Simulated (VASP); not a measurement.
# WS2 in VASP: a series of runs

The runs below take WS2 through single point, relaxation of cell and atoms, with PBEsol+D3(BJ).

Everything below comes from runs of VASP 6.6.1. Logs are shortened: lines on timing, memory, paths and dates and some standing lists are left out, and cuts for length are marked.

## Step 1: The cell of the first run

The cell holds a slab with vacuum, 3 atoms: a = 3.124 Å, b = 3.124 Å, c = 16.936 Å, α = 90.00°, β = 90.00°, γ = 120.00°.

## Step 2: Single point, PBEsol+D3(BJ)

The input, INCAR:

```
  PREC = Accurate
  ENCUT = 520
  EDIFF = 1E-6
  ISMEAR = 0
  SIGMA = 0.02
  LREAL = False
  LASPH = True
  NELM = 80
  ALGO = Normal
  ISIF = 2
  LWAVE = False
  LCHARG = False
  GGA = PS
  IVDW = 12
  NBANDS = 20
```

The input, KPOINTS:

```
regular mesh
0
Gamma
  12 12 2
```

The input, POSCAR:

```
WS2
1.0
    3.1237017326      0.0000000000      0.0000000000
   -1.5618508663      2.7052050543      0.0000000000
    0.0000000000      0.0000000000     16.9362771992
W S
1 2
Direct
    0.3333333333      0.6666666667      0.0000000000
    0.6666666667      0.3333333333      0.9071447969
    0.6666666667      0.3333333333      0.0928552031
```

Potentials or basis: VASP PAW PBE potentials, release 64 (W_sv, S).

Launch:

```bash
$ cat potpaw_PBE.64/W_sv/POTCAR potpaw_PBE.64/S/POTCAR > POTCAR
$ mpirun -np 1 vasp_std > vasp.out
```

OUTCAR:

```text
PREC = Accurate
   ENCUT = 520
   EDIFF = 1E-6
   ISMEAR = 0
   LREAL = False
   LASPH = True
   NELM = 80
   ISIF = 2
   GGA = PS
   IVDW = 12
 IVDW          = 12

 ion  position               nearest neighbor table
   1  0.333  0.667  0.000-   2 2.39   3 2.39   2 2.39   3 2.39   2 2.39   3 2.39
   2  0.667  0.333  0.907-   1 2.39   1 2.39   1 2.39
   3  0.667  0.333  0.093-   1 2.39   1 2.39   1 2.39

  LATTYP: Found a hexagonal cell.
 ALAT       =     3.1237017326
 C/A-ratio  =     5.4218611919

  Lattice vectors:

 A1 = (   3.1237017326,   0.0000000000,   0.0000000000)
 A2 = (  -1.5618508663,   2.7052050543,   0.0000000000)
 A3 = (   0.0000000000,   0.0000000000,  16.9362771992)

Analysis of symmetry for initial positions (statically):
=====================================================================
 Subroutine PRICEL returns:
 Original cell was already a primitive cell.

 Routine SETGRP: Setting up the symmetry group for a
 hexagonal supercell.

 Subroutine GETGRP returns: Found 12 space group operations
 (whereof 12 operations were pure point group operations)
 out of a pool of 24 trial point group operations.

The static configuration has the point symmetry D_3h.

Analysis of symmetry for dynamics (positions and initial velocities):
=====================================================================
 Subroutine PRICEL returns:
 Original cell was already a primitive cell.

 Routine SETGRP: Setting up the symmetry group for a
 hexagonal supercell.

 Subroutine GETGRP returns: Found 12 space group operations
 (whereof 12 operations were pure point group operations)
 out of a pool of 24 trial point group operations.

The dynamic configuration has the point symmetry D_3h.

 Subroutine INISYM returns: Found 12 space group operations
 (whereof 12 operations are pure point group operations),
 and found     1 'primitive' translations

----------------------------------------------------------------------------------------

                                     Primitive cell

  volume of cell :     143.1158

  direct lattice vectors                    reciprocal lattice vectors
     3.123701733  0.000000000  0.000000000     0.320132998  0.184828872  0.000000000
    -1.561850866  2.705205054  0.000000000     0.000000000  0.369657745  0.000000000
     0.000000000  0.000000000 16.936277199     0.000000000  0.000000000  0.059044853

  length of vectors
     3.123701733  3.123701733 16.936277199     0.369657745  0.369657745  0.059044853

  position of ions in fractional coordinates (direct lattice)
     0.333333333  0.666666667  0.000000000
     0.666666667  0.333333333  0.907144797
     0.666666667  0.333333333  0.092855203

  ion indices of the primitive-cell ions
   primitive index   ion index
                 1           1
                 2           2
                 3           3

----------------------------------------------------------------------------------------

 KPOINTS: regular mesh

Automatic generation of k-mesh.
 Grid dimensions read from file:
 generate k-points for:   12   12    2

 Generating k-lattice:

  Cartesian coordinates                     Fractional coordinates (reciprocal lattice)
     0.026677750  0.015402406  0.000000000     0.083333333  0.000000000  0.000000000
     0.000000000  0.030804812  0.000000000     0.000000000  0.083333333  0.000000000
     0.000000000  0.000000000  0.029522427     0.000000000  0.000000000  0.500000000

  Length of vectors
     0.030804812  0.030804812  0.029522427

  Shift w.r.t. Gamma in fractional coordinates (k-lattice)
     0.000000000  0.000000000  0.000000000

 Subroutine IBZKPT returns following result:
 ===========================================

 Found     38 irreducible k-points:

 Following reciprocal coordinates:
            Coordinates               Weight
  0.000000  0.000000  0.000000      1.000000
  0.083333 -0.000000  0.000000      6.000000
  0.166667 -0.000000  0.000000      6.000000
  0.250000 -0.000000  0.000000      6.000000
  0.333333 -0.000000  0.000000      6.000000
  0.416667  0.000000  0.000000      6.000000
[... 16 lines left out ...]
  0.250000 -0.000000  0.500000      6.000000
  0.333333 -0.000000  0.500000      6.000000
 [... further k-points ...]
   k-points           NKPTS =     38   k-points in BZ     NKDIM =     38   number of bands    NBANDS=     20
   number of dos      NEDOS =    301   number of ions     NIONS =      3
   total plane-waves  NPLWV =  72576
   dimension x,y,z NGX =    24 NGY =   24 NGZ =  126
   dimension x,y,z NGXF=    48 NGYF=   48 NGZF=  252
   ions per type =               1   2
   NGX,Y,Z   is equivalent  to a cutoff of  12.77, 12.77, 12.37 a.u.
   NGXF,Y,Z  is equivalent  to a cutoff of  25.55, 25.55, 24.74 a.u.
 SYSTEM =  unknown system
   PREC   = accura    normal or accurate (medium, high low for compatibility)
   ISTART =      0    job   : 0-new  1-cont  2-samecut
   ICHARG =      2    charge: 1-file 2-atom 10-const
   ISPIN  =      1    spin polarized calculation?
   LNONCOLLINEAR =      F non collinear calculations
   LSORBIT =      F    spin-orbit coupling
   LASPH  =      T    aspherical Exc in radial PAW
   ENCUT  =  520.0 eV  38.22 Ry    6.18 a.u.   5.81  5.81 31.49*2*pi/ulx,y,z
   NELM   =     80;   NELMIN=  2; NELMDL= -5     # of ELM steps
   EDIFF  = 0.1E-05   stopping-criterion for ELM
   LREAL  =      F    real-space projection
   EDIFFG = 0.1E-04   stopping-criterion for IOM
   NSW    =      0    number of steps for IOM
   IBRION =     -1    ionic relax: 0-MD 1-quasi-New 2-CG
   NFREE  =      0    steps in history (QN), initial steepest desc. (CG)
   ISIF   =      2    stress and relaxation
   ISYM   =      2    0-nonsym 1-usesym 2-fastsym
   POTIM  = 0.5000    time-step for ionic-motion
   TEBEG  =    0.0;   TEEND  =   0.0 temperature during run
   PSTRESS=    0.0 pullay stress
   NELECT =      26.0000    total number of electrons
   NUPDOWN=      -1.0000    fix difference up-down
   EMIN   =  10.00;   EMAX   =-10.00  energy-range for DOS
   EFERMI =   0.00;   METHOD = LEGACY
   ISMEAR =     0;   SIGMA  =   0.02  broadening in eV -4-tet -1-fermi 0-gaus
   EFERMI_NEDOS =   21; number of points for ismear=-14 and -15
   IALGO  =     38    algorithm
   IMIX   =      4    mixing-type and parameters
     AMIX     =   0.40;   BMIX     =  1.00
     AMIX_MAG =   1.60;   BMIX_MAG =  1.00
  volume/ion in A,a.u.               =      47.71       321.93
  Fermi-wavevector in a.u.,A,eV,Ry     =   0.927193  1.752140 11.696745  0.859686
  Thomas-Fermi vector in A             =   2.053236
   LORBIT       =      0    0 simple, 1 ext, 2 COOP (PROOUT), +10 PAW based schemes
   GGA     = PS    functional components
   LHFCALC =     F    Hartree Fock is set to
   AEXX    =    0.0000 exact exchange contribution
   IVDW    =    12    specifies the selected vdW correction
   LEPSILON=     F    determine dielectric tensor
   LRPA    =     F    only Hartree local field effects (RPA)
 non-spin polarized calculation
 Gauss-broadening in eV      SIGMA  =   0.02
  energy-cutoff  :      520.00
  volume of cell :      143.12
 maximum number of plane-waves:      3888
 NGX is ok and might be reduce to    24
   NGX = 11   NGY = 11   NGZ = 63

 number of electron      25.9999999 magnetization

 Free energy of the ion-electron system (eV)
  ---------------------------------------------------
  ext. energy  EPLUGINS =         0.00000000
  ---------------------------------------------------
  free energy    TOTEN  =       -25.24332665 eV

  energy without entropy =      -25.24332665  energy(sigma->0) =      -25.24332665

 E-fermi :  -0.8717     XC(G=0):  -4.6391

 val. band max:       -1.0607458107   @ k =   0.3333   0.3333   0.0000
 cond. band min:       0.9293750609   @ k =   0.1667   0.1667   0.0000
 fundamental gap:      1.9901208716
 Fermi energy:        -0.8717361277

 k-point     1 :       0.0000    0.0000    0.0000
  band No.  band energies     occupation
      1     -74.9391      2.00000
      2     -39.2370      2.00000
      3     -39.0155      2.00000
      4     -39.0155      2.00000
      5     -16.0310      2.00000
      6     -14.3375      2.00000
[... 12 lines left out ...]
     19       4.4548      0.00000
     20       4.6589      0.00000

 k-point     2 :       0.0833   -0.0000    0.0000
  band No.  band energies     occupation
      1     -74.9376      2.00000
      2     -39.2319      2.00000
      3     -39.0437      2.00000
      4     -39.0220      2.00000
      5     -15.9065      2.00000
      6     -14.2908      2.00000
[... 12 lines left out ...]
     19       4.5979      0.00000
     20       5.1104      0.00000

 k-point     3 :       0.1667   -0.0000    0.0000
  band No.  band energies     occupation
      1     -74.9336      2.00000
      2     -39.2179      2.00000
      3     -39.1201      2.00000
      4     -39.0397      2.00000
      5     -15.5515      2.00000
      6     -14.1579      2.00000
[... 12 lines left out ...]
     19       5.0101      0.00000
     20       5.9116      0.00000

 k-point     4 :       0.2500   -0.0000    0.0000
  band No.  band energies     occupation
      1     -74.9281      2.00000
      2     -39.2228      2.00000
      3     -39.1987      2.00000
      4     -39.0638      2.00000
      5     -15.0214      2.00000
      6     -13.9618      2.00000
[... 12 lines left out ...]
     19       5.6291      0.00000
     20       6.3724      0.00000

 k-point     5 :       0.3333   -0.0000    0.0000
  band No.  band energies     occupation
      1     -74.9225      2.00000
      2     -39.3238      2.00000
      3     -39.1795      2.00000
      4     -39.0878      2.00000
      5     -14.4159      2.00000
      6     -13.7445      2.00000
[... 12 lines left out ...]
     19       6.2179      0.00000
     20       6.3660      0.00000

 k-point     6 :       0.4167    0.0000    0.0000
  band No.  band energies     occupation
      1     -74.9185      2.00000
      2     -39.3967      2.00000
      3     -39.1653      2.00000
      4     -39.1052      2.00000
      5     -13.8968      2.00000
      6     -13.5683      2.00000
[... 12 lines left out ...]
     19       6.4456      0.00000
     20       6.6648      0.00000

 k-point     7 :       0.5000   -0.0000    0.0000
  band No.  band energies     occupation
      1     -74.9170      2.00000
      2     -39.4231      2.00000
      3     -39.1601      2.00000
      4     -39.1116      2.00000
      5     -13.6826      2.00000
      6     -13.4993      2.00000
[... 12 lines left out ...]
     19       6.5644      0.00000
     20       6.8968      0.00000
[... 277 lines left out ...]
 k-point    20 :       0.0000    0.0000    0.5000
  band No.  band energies     occupation
      1     -74.9391      2.00000
      2     -39.2370      2.00000
      3     -39.0155      2.00000
      4     -39.0155      2.00000
      5     -16.0310      2.00000
      6     -14.3375      2.00000
[... 12 lines left out ...]
     19       4.2248      0.00000
     20       4.8248      0.00000

 k-point    21 :       0.0833   -0.0000    0.5000
  band No.  band energies     occupation
      1     -74.9376      2.00000
      2     -39.2319      2.00000
      3     -39.0437      2.00000
      4     -39.0220      2.00000
      5     -15.9065      2.00000
      6     -14.2908      2.00000
[... 12 lines left out ...]
     19       4.4371      0.00000
     20       5.2662      0.00000

 k-point    22 :       0.1667   -0.0000    0.5000
  band No.  band energies     occupation
      1     -74.9336      2.00000
      2     -39.2179      2.00000
      3     -39.1201      2.00000
      4     -39.0397      2.00000
      5     -15.5515      2.00000
      6     -14.1579      2.00000
[... 12 lines left out ...]
     19       4.9171      0.00000
     20       6.1838      0.00000

 k-point    23 :       0.2500   -0.0000    0.5000
  band No.  band energies     occupation
      1     -74.9281      2.00000
      2     -39.2228      2.00000
      3     -39.1987      2.00000
      4     -39.0638      2.00000
      5     -15.0214      2.00000
      6     -13.9618      2.00000
[... 12 lines left out ...]
     19       5.4632      0.00000
     20       6.7448      0.00000

 k-point    24 :       0.3333   -0.0000    0.5000
  band No.  band energies     occupation
      1     -74.9225      2.00000
      2     -39.3238      2.00000
      3     -39.1795      2.00000
      4     -39.0878      2.00000
      5     -14.4159      2.00000
      6     -13.7445      2.00000
[... 12 lines left out ...]
     19       6.1523      0.00000
     20       6.4563      0.00000

 [... further k-points ...]

------------------------ aborting loop because EDIFF is reached ----------------------------------------

 Edisp (eV)   -0.75950

 E8    (eV) :    -0.5105

  FORCE on cell =-STRESS in cart. coord.  units (eV):
  Direction    XX          YY          ZZ          XY          YZ          ZX
  --------------------------------------------------------------------------------------
  -------------------------------------------------------------------------------------
  Total       0.03169     0.03169     0.01791     0.00000     0.00000     0.00000
  in kB       0.35479     0.35479     0.20053     0.00000     0.00000     0.00000
  external pressure =        0.30 kB  Pullay stress =        0.00 kB

 VOLUME and BASIS-vectors are now :
 -----------------------------------------------------------------------------
  energy-cutoff  :      520.00
  volume of cell :      143.12
      direct lattice vectors                 reciprocal lattice vectors
     3.123701733  0.000000000  0.000000000     0.320132998  0.184828872  0.000000000
    -1.561850866  2.705205054  0.000000000     0.000000000  0.369657745  0.000000000
     0.000000000  0.000000000 16.936277199     0.000000000  0.000000000  0.059044853

 POSITION                                       TOTAL-FORCE (eV/Angst)
 -----------------------------------------------------------------------------------
     -0.00000      1.80347      0.00000         0.000000     -0.000000      0.000000
      1.56185      0.90174     15.36366        -0.000000      0.000000     -0.019254
      1.56185      0.90174      1.57262        -0.000000      0.000000      0.019254
 -----------------------------------------------------------------------------------
    total drift:                               -0.000000      0.000000      0.000000

  FREE ENERGIE OF THE ION-ELECTRON SYSTEM (eV)
  ---------------------------------------------------
  free  energy   TOTEN  =       -26.0028267992 eV

  energy  without entropy=      -26.0028267992  energy(sigma->0) =      -26.00282680
```

It took 1.7 min on 1 thread of AMD EPYC 7R13 (Zen 3), shared host; peak memory 0.27 GiB.

What came out:

* Free energy: -26.0028 eV
* Largest force: 0.019 eV/Å
* Band gap on the k mesh: 1.99 eV (least direct gap 2.04 eV)
* Dispersion energy per atom: -0.253 eV

Forces in eV/Å, atoms in the order of the input:
```
W    0.000  0.000  0.000
S    0.000  0.000 -0.019
S    0.000  0.000  0.019
```

Levels at points of the mesh, in eV from the valence-band top:
| k point | band 9 | band 10 | band 11 | band 12 | band 13 | band 14 | band 15 | band 16 | band 17 | band 18 |
| --- | --- | --- | --- | --- | --- | --- | --- | --- | --- | --- |
| (0.00, 0.00, 0.00) | -2.82 | -2.28 | -1.52 | -1.52 | -0.22 | 3.05 | 3.05 | 3.20 | 3.20 | 5.11 |
| (0.50, 0.00, 0.00) | -4.57 | -3.43 | -2.26 | -1.13 | -0.99 | 3.11 | 3.48 | 4.10 | 4.90 | 5.25 |
| (0.00, 0.00, 0.50) | -2.82 | -2.28 | -1.52 | -1.52 | -0.22 | 3.05 | 3.05 | 3.20 | 3.20 | 5.21 |
| (0.50, 0.00, 0.50) | -4.57 | -3.43 | -2.26 | -1.13 | -0.99 | 3.11 | 3.48 | 4.10 | 4.90 | 5.25 |

Caveat: the PAW data sets were made with another functional, which shifts forces and pressure a little; spin-orbit coupling is left out, which moves the levels of the heavy elements.

[end of part 1 of 2]
